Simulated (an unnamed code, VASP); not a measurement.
**BaCd3Se4 in VASP and in the unnamed code**

The input INCAR:

```
ALGO = Normal
EDIFF = 1E-6
EDIFFG = -0.08
ENCUT = 600
GGA = PE
IBRION = 2
ISIF = 3
ISMEAR = 0
LASPH = T
LCHARG = F
LREAL = F
LWAVE = F
NELM = 60
NSW = 36
PREC = Accurate
SIGMA = 0.15
```

File KPOINTS:

```
k-points
0
Gamma
  3 3 2
```

The input POSCAR:

```
BaCd3Se4
1.0
    5.7699298000      0.0000000000      0.0000000000
   -2.8849649000      4.9969057800      0.0000000000
    0.0000000000      0.0000000000      8.5558762700
Ba Cd Se
1 3 4
Direct
    0.0000000000      0.0000000000      0.0000000000
    0.4741611800      0.0000000000      0.0000000000
    0.0000000000      0.4741611800      0.0000000000
    0.5258388200      0.5258388200      0.0000000000
    0.3333333300      0.6666666700      0.6731151500
    0.3333333300      0.6666666700      0.3268848500
    0.6666666700      0.3333333300      0.3268848500
    0.6666666700      0.3333333300      0.6731151500
```

Input for the unnamed code:

```yaml
crystal:
  lattice:
    - [5.7699298, 0.0, 0.0]
    - [-2.8849649, 4.99690578, 0.0]
    - [0.0, 0.0, 8.55587627]
  atoms:
    - { symbol: Ba, position: [0.0, 0.0, 0.0] }
    - { symbol: Cd, position: [0.47416118, 0.0, 0.0] }
    - { symbol: Cd, position: [0.0, 0.47416118, 0.0] }
    - { symbol: Cd, position: [0.52583882, 0.52583882, 0.0] }
    - { symbol: Se, position: [0.33333333, 0.66666667, 0.67311515] }
    - { symbol: Se, position: [0.33333333, 0.66666667, 0.32688485] }
    - { symbol: Se, position: [0.66666667, 0.33333333, 0.32688485] }
    - { symbol: Se, position: [0.66666667, 0.33333333, 0.67311515] }
basis:
  ecutwfc: 420
kpoints:
  mp_grid: { grid: [3, 3, 2] }
hamiltonian:
  xc: pbe
scf:
  occupations: { method: gaussian, width: 0.15 }
  lower_state_search: "off"
output:
  forces: true
  stress: true
  eigenvalues: true
relax:
  adjacent_minimum: "off"
  f_tol: 0.08
  max_steps: 16
  cell: { stress_tol: 0.8 }
```

Alike in both runs: task relaxation of cell and atoms; functional PBE; k mesh 3 × 3 × 2; occupations gaussian, width 0.15 eV; no spin polarisation.

|  | VASP | unnamed code |
| --- | --- | --- |
| version | VASP 6.6.1 | unnamed code |
| potentials or method | VASP PAW PBE potentials, release 64 (Ba_sv, Cd, Se), cutoff 600 eV | scalar-relativistic, plane waves, PAW |
| valence electrons in the cell | 70 | 134 |

|  | VASP | unnamed code | unnamed code less VASP |
| --- | --- | --- | --- |
| gap on the k mesh at the Fermi level, each at its own relaxed structure (eV) | none | none | - |
| relaxed volume (Å³/atom) | 38.27 | 37.86 | -0.413 |
| relaxed length of the cell vector where the two differ most in proportion (Å) | 7.578 | 7.536 | -0.0423 |

A gap of «none» marks a metal or a gap that the smearing closes. VASP's potentials hold 70 valence electrons a cell and the unnamed code's 134, so a difference there can come from the potentials and not from the codes.

The k mesh is coarse, so the values compare programs but aren't converged. Neither program's run includes spin-orbit coupling. Noted on VASP's run: the volume moved by over 15 %.

How long it took:

- unnamed code: 99 s of wall time on 1 thread of an AMD EPYC 9R45 (Zen 5), started by `dft run input.yaml --threads 1 --pin off --max-ram 2560MiB --backend cpu --events-out ev --progress --plain --runs-dir out`.

Each time is that of a single run on a shared host, so it is rough. The unnamed code's time covers its whole relaxation, of 17 steps. The unnamed code was a development build. These times show the scale of the cost.
